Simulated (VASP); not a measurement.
A run of VASP 6.6.1 is set up as follows.

Contents of INCAR:

```
ALGO     = Normal         # electronic algorithm
EDIFF    = 1E-6           # SCF threshold, eV
ENCUT    = 520            # plane-wave cutoff, eV
GGA      = PE             # functional
ISIF     = 2              # what is computed and relaxed
ISMEAR   = 0              # smearing method
LASPH    = True           # aspherical terms in the spheres
LCHARG   = False          # write CHGCAR
LREAL    = False          # projectors in reciprocal space
LWAVE    = False          # write WAVECAR
NBANDS   = 16             # bands
NELM     = 100            # most SCF steps
PREC     = Accurate       # precision mode
SIGMA    = 0.014          # smearing width, eV
```

KPOINTS

```
k-points
0
Gamma
  7 7 6
```

The input POSCAR:

```
Se
1.0
    4.3662000000      0.0000000000      0.0000000000
   -2.1831000000      3.7812401180      0.0000000000
    0.0000000000      0.0000000000      4.9536000000
Se
3
Direct
    0.7746000000      0.7746000000      0.0000000000
    0.0000000000      0.2254000000      0.6666666667
    0.2254000000      0.0000000000      0.3333333333
```

Potentials or basis: VASP PAW PBE potentials, release 64 (Se).

Launch:

```sh
$ cat potpaw_PBE.64/Se/POTCAR > POTCAR
$ mpirun -np 1 vasp_std > vasp.out
```

Problem. What does it give for the pressure?

Solution. 2.9 GPa.

Problem. What does it give for the band gap on the k mesh?

Solution. 1.21 eV (least direct gap 1.47 eV).

Problem. Estimate the largest force.

Solution. 0.434 eV/Å.

Forces in eV/Å, atoms in the order of the input:
```
Se  -0.217 -0.376  0.000
Se  -0.217  0.376  0.000
Se   0.434  0.000  0.000
```

A k mesh can miss the band edges. As with any semilocal functional, this PBE gap is likely too small.

The PBE single point behind this (3 atoms in its input) took 14 s of wall time on one MPI rank of Intel Xeon 6975P-C (Granite Rapids). The host was shared with other jobs.
